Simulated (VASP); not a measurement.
# B3As4 in VASP: a series of runs

B3As4 is run at these levels: PBE; tasks: single point.

Everything below comes from runs of VASP 6.6.1. Logs are shortened: lines on timing, memory, paths and dates and some standing lists are left out, and cuts for length are marked.

## (1) The cell of the first run

The typed cell holds 7 atoms: a = 5.873 Å, b = 5.873 Å, c = 5.873 Å, α = 105.74°, β = 105.74°, γ = 117.22°.

The cell was generated, and may not be a known phase.

## (2) Single point, PBE

Input file INCAR:

```
PREC = Accurate
ENCUT = 500
EDIFF = 1E-6
ISMEAR = 0
SIGMA = 0.2
LREAL = F
LASPH = T
NELM = 120
ALGO = Normal
ISIF = 2
LWAVE = F
LCHARG = F
GGA = PE
NBANDS = 24
GGA_COMPAT = F
```

Input file KPOINTS:

```
Automatic mesh
0
Gamma
  4 4 4
```

Input file POSCAR:

```
B3As4
1.0
   -3.5448920810      3.5448920810      3.0588971654
    3.5448920810     -3.5448920810      3.0588971654
    3.5448920810      3.5448920810     -3.0588971654
B As
3 4
Direct
    0.8501197689      0.3501197689      0.5000000000
    0.3501197689      0.8501197689      0.5000000000
    1.1001016849      1.1001016849      0.0000000000
    0.1001325943      0.8006259204      0.7004933260
    0.1001325943      0.3996392683      0.2995066740
    0.8006259204      0.1001325943      0.7004933260
    0.3996392683      0.1001325943      0.2995066740
```

Potentials or basis: VASP PAW PBE potentials, release 64 (B, As).

Command:

```console
> cat potpaw_PBE.64/B/POTCAR potpaw_PBE.64/As/POTCAR > POTCAR
> mpirun -np 1 vasp_std > vasp.out
```

OUTCAR:

```text
PREC = Accurate
   ENCUT = 500
   EDIFF = 1E-6
   ISMEAR = 0
   LREAL = F
   LASPH = T
   NELM = 120
   ISIF = 2
   GGA = PE

 ion  position               nearest neighbor table
   1  0.850  0.350  0.500-   7 2.09   6 2.09   5 2.09   4 2.09
   2  0.350  0.850  0.500-   5 2.09   4 2.09   7 2.09   6 2.09
   3  0.100  0.100  0.000-   4 2.12   6 2.12   5 2.12   7 2.12
   4  0.100  0.801  0.700-   2 2.09   1 2.09   3 2.12   5 2.84
   5  0.100  0.400  0.300-   2 2.09   1 2.09   3 2.12   4 2.84
   6  0.801  0.100  0.700-   1 2.09   2 2.09   3 2.12   7 2.84
   7  0.400  0.100  0.300-   1 2.09   2 2.09   3 2.12   6 2.84

  LATTYP: Found a body centered tetragonal cell.
 ALAT       =     7.0897841620
 C/A-ratio  =     0.8629027614

  Lattice vectors:

 A1 = (  -3.5448920810,   3.5448920810,   3.0588971654)
 A2 = (   3.5448920810,  -3.5448920810,   3.0588971654)
 A3 = (   3.5448920810,   3.5448920810,  -3.0588971654)

Analysis of symmetry for initial positions (statically):
=====================================================================
 Subroutine PRICEL returns:
 Original cell was already a primitive cell.

 Routine SETGRP: Setting up the symmetry group for a
 body centered tetragonal supercell.

 Subroutine GETGRP returns: Found  8 space group operations
 (whereof  8 operations were pure point group operations)
 out of a pool of 16 trial point group operations.

The static configuration has the point symmetry C_4v.

Analysis of symmetry for dynamics (positions and initial velocities):
=====================================================================
 Subroutine PRICEL returns:
 Original cell was already a primitive cell.

 Routine SETGRP: Setting up the symmetry group for a
 body centered tetragonal supercell.

 Subroutine GETGRP returns: Found  8 space group operations
 (whereof  8 operations were pure point group operations)
 out of a pool of 16 trial point group operations.

The dynamic configuration has the point symmetry C_4v.

 Subroutine INISYM returns: Found  8 space group operations
 (whereof  8 operations are pure point group operations),
 and found     1 'primitive' translations

----------------------------------------------------------------------------------------

                                     Primitive cell

  volume of cell :     153.7556

  direct lattice vectors                    reciprocal lattice vectors
    -3.544892081  3.544892081  3.058897165     0.000000000  0.141048017  0.163457603
     3.544892081 -3.544892081  3.058897165     0.141048017  0.000000000  0.163457603
     3.544892081  3.544892081 -3.058897165     0.141048017  0.141048017  0.000000000

  length of vectors
     5.872765243  5.872765243  5.872765243     0.215900281  0.215900281  0.199472019

  position of ions in fractional coordinates (direct lattice)
     0.850119769  0.350119769  0.500000000
     0.350119769  0.850119769  0.500000000
     0.100101685  0.100101685  0.000000000
     0.100132594  0.800625920  0.700493326
     0.100132594  0.399639268  0.299506674
     0.800625920  0.100132594  0.700493326
     0.399639268  0.100132594  0.299506674

  ion indices of the primitive-cell ions
   primitive index   ion index
                 1           1
                 2           2
                 3           3
                 4           4
                 5           5
                 6           6
                 7           7

----------------------------------------------------------------------------------------

 KPOINTS: Automatic mesh

Automatic generation of k-mesh.
 Grid dimensions read from file:
 generate k-points for:    4    4    4

 Generating k-lattice:

  Cartesian coordinates                     Fractional coordinates (reciprocal lattice)
     0.000000000  0.035262004  0.040864401     0.250000000  0.000000000 -0.000000000
     0.035262004  0.000000000  0.040864401     0.000000000  0.250000000 -0.000000000
     0.035262004  0.035262004  0.000000000     0.000000000  0.000000000  0.250000000

  Length of vectors
     0.053975070  0.053975070  0.049868005

  Shift w.r.t. Gamma in fractional coordinates (k-lattice)
     0.000000000  0.000000000  0.000000000

 Subroutine IBZKPT returns following result:
 ===========================================

 Found     13 irreducible k-points:

 Following reciprocal coordinates:
            Coordinates               Weight
  0.000000  0.000000  0.000000      1.000000
  0.250000  0.000000 -0.000000      8.000000
  0.500000  0.000000 -0.000000      4.000000
  0.250000  0.250000 -0.000000      8.000000
  0.500000  0.250000 -0.000000     16.000000
 -0.250000  0.250000  0.000000      4.000000
  0.500000  0.500000 -0.000000      2.000000
  0.250000  0.250000  0.250000      2.000000
 -0.250000  0.250000  0.250000      4.000000
  0.500000  0.500000  0.250000      4.000000
 -0.250000  0.500000  0.250000      8.000000
 -0.250000 -0.250000  0.250000      2.000000
  0.500000  0.500000  0.500000      1.000000
   k-points           NKPTS =     13   k-points in BZ     NKDIM =     13   number of bands    NBANDS=     24
   number of dos      NEDOS =    301   number of ions     NIONS =      7
   total plane-waves  NPLWV = 110592
   dimension x,y,z NGX =    48 NGY =   48 NGZ =   48
   dimension x,y,z NGXF=    96 NGYF=   96 NGZF=   96
   ions per type =               3   4
   NGX,Y,Z   is equivalent  to a cutoff of  13.59, 13.59, 13.59 a.u.
   NGXF,Y,Z  is equivalent  to a cutoff of  27.18, 27.18, 27.18 a.u.
 SYSTEM =  unknown system
   PREC   = accura    normal or accurate (medium, high low for compatibility)
   ISTART =      0    job   : 0-new  1-cont  2-samecut
   ICHARG =      2    charge: 1-file 2-atom 10-const
   ISPIN  =      1    spin polarized calculation?
   LNONCOLLINEAR =      F non collinear calculations
   LSORBIT =      F    spin-orbit coupling
   LASPH  =      T    aspherical Exc in radial PAW
   ENCUT  =  500.0 eV  36.75 Ry    6.06 a.u.  10.71 10.71 10.71*2*pi/ulx,y,z
   NELM   =    120;   NELMIN=  2; NELMDL= -5     # of ELM steps
   EDIFF  = 0.1E-05   stopping-criterion for ELM
   LREAL  =      F    real-space projection
   EDIFFG = 0.1E-04   stopping-criterion for IOM
   NSW    =      0    number of steps for IOM
   IBRION =     -1    ionic relax: 0-MD 1-quasi-New 2-CG
   NFREE  =      0    steps in history (QN), initial steepest desc. (CG)
   ISIF   =      2    stress and relaxation
   ISYM   =      2    0-nonsym 1-usesym 2-fastsym
   POTIM  = 0.5000    time-step for ionic-motion
   TEBEG  =    0.0;   TEEND  =   0.0 temperature during run
   PSTRESS=    0.0 pullay stress
   NELECT =      29.0000    total number of electrons
   NUPDOWN=      -1.0000    fix difference up-down
   EMIN   =  10.00;   EMAX   =-10.00  energy-range for DOS
   EFERMI =   0.00;   METHOD = LEGACY
   ISMEAR =     0;   SIGMA  =   0.20  broadening in eV -4-tet -1-fermi 0-gaus
   EFERMI_NEDOS =   21; number of points for ismear=-14 and -15
   IALGO  =     38    algorithm
   IMIX   =      4    mixing-type and parameters
     AMIX     =   0.40;   BMIX     =  1.00
     AMIX_MAG =   1.60;   BMIX_MAG =  1.00
  volume/ion in A,a.u.               =      21.97       148.23
  Fermi-wavevector in a.u.,A,eV,Ry     =   0.938852  1.774173 11.992764  0.881443
  Thomas-Fermi vector in A             =   2.066105
   LORBIT       =      0    0 simple, 1 ext, 2 COOP (PROOUT), +10 PAW based schemes
   GGA     = PE    functional components
   LHFCALC =     F    Hartree Fock is set to
   AEXX    =    0.0000 exact exchange contribution
   IVDW    =     0    specifies the selected vdW correction
   LEPSILON=     F    determine dielectric tensor
   LRPA    =     F    only Hartree local field effects (RPA)
 non-spin polarized calculation
 Gauss-broadening in eV      SIGMA  =   0.20
  energy-cutoff  :      500.00
  volume of cell :      153.76
 maximum number of plane-waves:      3924
 NGX is ok and might be reduce to    48

 number of electron      29.0000000 magnetization

 Free energy of the ion-electron system (eV)
  ---------------------------------------------------
  ext. energy  EPLUGINS =         0.00000000
  ---------------------------------------------------
  free energy    TOTEN  =       -33.28853436 eV

  energy without entropy =      -33.22665202  energy(sigma->0) =      -33.25759319

 E-fermi :   2.5243     XC(G=0):  -8.2839

 val. band max:        2.4896418196   @ k =   0.2500   0.0000  -0.0000
 cond. band min:       2.5818727597   @ k =   0.2500   0.0000  -0.0000
 fundamental gap:      0.0922309400
 Fermi energy:         2.5242570748

 k-point     1 :       0.0000    0.0000    0.0000
  band No.  band energies     occupation
      1     -11.8293      2.00000
      2      -8.9135      2.00000
      3      -8.2943      2.00000
      4      -8.2943      2.00000
      5      -6.8735      2.00000
      6      -5.2321      2.00000
[... 16 lines left out ...]
     23       8.4032      0.00000
     24       8.4032      0.00000

 k-point     2 :       0.2500    0.0000   -0.0000
  band No.  band energies     occupation
      1     -11.5656      2.00000
      2      -9.6571      2.00000
      3      -8.5138      2.00000
      4      -8.3501      2.00000
      5      -6.0490      2.00000
      6      -4.5340      2.00000
[... 16 lines left out ...]
     23       8.2743      0.00000
     24       8.3605      0.00000

 k-point     3 :       0.5000    0.0000   -0.0000
  band No.  band energies     occupation
      1     -10.9822      2.00000
      2     -10.5642      2.00000
      3      -8.6846      2.00000
      4      -8.4037      2.00000
      5      -4.7817      2.00000
      6      -4.4420      2.00000
[... 16 lines left out ...]
     23       7.9741      0.00000
     24       8.5524      0.00000
[... 217 lines left out ...]
 k-point    12 :      -0.2500   -0.2500    0.2500
  band No.  band energies     occupation
      1     -11.2865      2.00000
      2     -10.0937      2.00000
      3      -8.4090      2.00000
      4      -8.4090      2.00000
      5      -6.7569      2.00000
      6      -2.8593      2.00000
[... 16 lines left out ...]
     23       7.8809      0.00000
     24       7.8809      0.00000

 k-point    13 :       0.5000    0.5000    0.5000
  band No.  band energies     occupation
      1     -10.8004      2.00000
      2     -10.5681      2.00000
      3      -8.5563      2.00000
      4      -8.5563      2.00000
      5      -6.0207      2.00000
      6      -5.6007      2.00000
[... 16 lines left out ...]
     23       7.8189      0.00000
     24       7.9625      0.00000

------------------------ aborting loop because EDIFF is reached ----------------------------------------

  FORCE on cell =-STRESS in cart. coord.  units (eV):
  Direction    XX          YY          ZZ          XY          YZ          ZX
  --------------------------------------------------------------------------------------
  -------------------------------------------------------------------------------------
  Total        0.3736501      0.3736501      0.3312647      0.0000000      0.0000000      0.0000000
  in kB        3.8935410      3.8935410      3.4518733      0.0000000      0.0000000      0.0000000
  external PRESSURE =       3.7463184 kB  Pullay stress =       0.0000000 kB

 VOLUME and BASIS-vectors are now :
 -----------------------------------------------------------------------------
  energy-cutoff  :      500.00
  volume of cell :      153.76
      direct lattice vectors                 reciprocal lattice vectors
    -3.544892081  3.544892081  3.058897165     0.000000000  0.141048017  0.163457603
     3.544892081 -3.544892081  3.058897165     0.141048017  0.000000000  0.163457603
     3.544892081  3.544892081 -3.058897165     0.141048017  0.141048017  0.000000000

 POSITION                                       TOTAL-FORCE (eV/Angst)
 -----------------------------------------------------------------------------------
      0.00000      3.54489      2.14196        -0.000000     -0.000000      0.001293
      3.54489      0.00000      2.14196        -0.000000      0.000000      0.001293
      0.00000      0.00000      0.61240        -0.000000      0.000000      0.000520
      4.96635     -0.00000      0.61259         0.017969     -0.000000     -0.000776
      2.12344      0.00000      0.61259        -0.017969      0.000000     -0.000776
     -0.00000      4.96635      0.61259        -0.000000      0.017969     -0.000776
      0.00000      2.12344      0.61259        -0.000000     -0.017969     -0.000776
 -----------------------------------------------------------------------------------
    total drift:                               -0.000000     -0.000000      0.000069

  FREE ENERGIE OF THE ION-ELECTRON SYSTEM (eV)
  ---------------------------------------------------
  free  energy   TOTEN  =       -33.2885343592 eV

  energy  without entropy=      -33.2266520188  energy(sigma->0) =      -33.25759319
```

Wall time 78 s (1 thread of Intel Xeon (Emerald Rapids), shared host); peak memory 0.32 GiB.

Results:

```
Free energy            : -33.2885 eV
Pressure               : 0.4 GPa
Largest force          : 0.018 eV/Å
Band gap on the k mesh : zero (an odd number of electrons rules out a gap without spin polarisation)
```

Forces on the atoms (eV/Å):
```
B    0.000  0.000  0.001
B    0.000  0.000  0.001
B    0.000  0.000  0.001
As   0.018  0.000 -0.001
As  -0.018  0.000 -0.001
As   0.000  0.018 -0.001
As   0.000 -0.018 -0.001
```

Caveat: an odd number of electrons without spin polarisation forces a metal; a magnetic or distorted state may lie lower.

## (3) Single point, PBE

This run uses another cell than the first one, of 14.79 Å³/atom.

Input file INCAR:

```
SYSTEM = B3As4
PREC = Accurate ; ENCUT = 500
EDIFF = 1E-6 ; ISMEAR = 0
SIGMA = 0.2 ; LREAL = .False.
LASPH = .True. ; NELM = 120
ALGO = Normal ; ISIF = 2
LWAVE = .False. ; LCHARG = .False.
GGA = PE ; NBANDS = 24
GGA_COMPAT = .False.
```

Input file KPOINTS:

```
Automatic mesh
0
Gamma
  4 4 4
  0 0 0
```

Input file POSCAR:

```
B3As4
1.0
   -2.2196790444      2.2196790444      5.2548379682
    2.2196790444     -2.2196790444      5.2548379682
    2.2196790444      2.2196790444     -5.2548379682
B As
3 4
Direct
    0.8268793295      0.8268793295      0.0000000000
    0.1731206705      0.1731206705      0.0000000000
    0.0000000000      0.0000000000      0.0000000000
    0.5000000000      0.0000000000      0.5000000000
    0.0000000000      0.5000000000      0.5000000000
    0.7500000000      0.2500000000      0.5000000000
    0.2500000000      0.7500000000      0.5000000000
```

Potentials or basis: VASP PAW PBE potentials, release 64 (B, As).

Command:

```console
> cat potpaw_PBE.64/B/POTCAR potpaw_PBE.64/As/POTCAR > POTCAR
> mpirun -np 1 vasp_std > vasp.out
```

It took 51 s on 1 thread of Intel Xeon 8481C, shared host; peak memory 0.31 GiB.

It converged, with:

* Free energy: -33.5172 eV
* Pressure: -0.2 GPa
* Largest force: 0.062 eV/Å
* Band gap on the k mesh: zero (an odd number of electrons rules out a gap without spin polarisation)

Forces in eV/Å, atoms in the order of the input:
```
B    0.000  0.000  0.062
B    0.000  0.000 -0.062
B    0.000  0.000  0.000
As   0.000  0.000  0.000
As   0.000  0.000  0.000
As   0.000  0.000  0.000
As   0.000  0.000  0.000
```

Stress tensor (GPa, compression positive):
```
-0.39  0.00  0.00
 0.00 -0.39  0.00
 0.00  0.00  0.16
```

Levels at points of the mesh, in eV from the Fermi level:
```csv
k point,band 12,band 13,band 14,band 15,band 16,band 17,band 18,band 19
"(0.00, 0.00, 0.00)",-1.15,-1.15,-1.15,1.18,1.18,1.20,1.29,1.35
"(0.50, 0.00, 0.00)",-2.75,-2.06,-1.36,-0.86,1.17,1.22,2.69,2.87
"(0.50, 0.50, 0.00)",-0.22,0.97,1.22,1.34,1.73,2.36,2.52,2.70
"(0.50, 0.50, 0.50)",-3.54,-1.79,-1.79,-1.23,-0.84,0.54,0.54,3.09
```

Caveat: the k points lie up to 0.38 Å⁻¹ apart, too coarse for converged energies and pressures of a metal; an odd number of electrons without spin polarisation forces a metal; a magnetic or distorted state may lie lower.

The gap in the log of VASP goes by the Fermi energy; the results here count the filled bands.